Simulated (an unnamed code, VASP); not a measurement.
Two plane-wave programs on In3As

```xyz
4
Lattice="3.9704 0.0000 0.0000 0.0000 5.8486 0.0000 -1.2692 0.0000 4.1230" Properties=species:S:1:pos:R:3 pbc="T T T"
In    1.9852    4.6963    0.0000
In    1.9852    1.1523    0.0000
In    0.0000    0.0000    0.0000
As    1.9852    2.9243    0.0000
```

Alike in both runs: task relaxation of cell and atoms; functional PBE; k mesh 4 × 4 × 4; occupations gaussian, width 0.1 eV; no spin polarisation.

```csv
,VASP,unnamed code
version,VASP 6.6.1,unnamed code
potentials or method,"VASP PAW PBE potentials, release 64 (In_d, As_d), cutoff 600 eV","scalar-relativistic, plane waves, PAW"
valence electrons in the cell,54,54
```

The unnamed code gave:

| Item | Value |
| --- | --- |
| gap on the k mesh at the Fermi level, each at its own relaxed structure (eV) | none |
| relaxed volume (Å³/atom) | 29.17 |
| relaxed cell length with the largest relative difference (Å) | 3.619 |

Q: Estimate VASP's values.

A: gap on the k mesh at the Fermi level, each at its own relaxed structure (eV): none; relaxed volume (Å³/atom): 31.74; relaxed cell length with the largest relative difference (Å): 2.975.

A gap of «none» marks a metal or a gap that the smearing closes. One of these differences is far larger than is usual between the two programs; its cause wasn't traced.

The k mesh is coarse, so the values compare programs but aren't converged. Noted on VASP's run: the volume moved by over 15 %.

Run times:

|  | VASP | unnamed code |
| --- | --- | --- |
| wall time | not given | 97 s |
| run on | 1 core | 1 thread |
| processor | Intel Xeon 6975P-C (Granite Rapids) | Intel Xeon 6975P-C (Granite Rapids) |
| launch command | `mpirun -np 1 vasp_std > vasp.out` | `dft run input.yaml --threads 1 --pin off --max-ram 2560MiB --backend cpu --events-out ev --progress --plain --runs-dir out` |

Each run was timed once on a shared host, so it is rough. The unnamed code's time covers its whole relaxation, of 28 steps. The unnamed code was a development build.
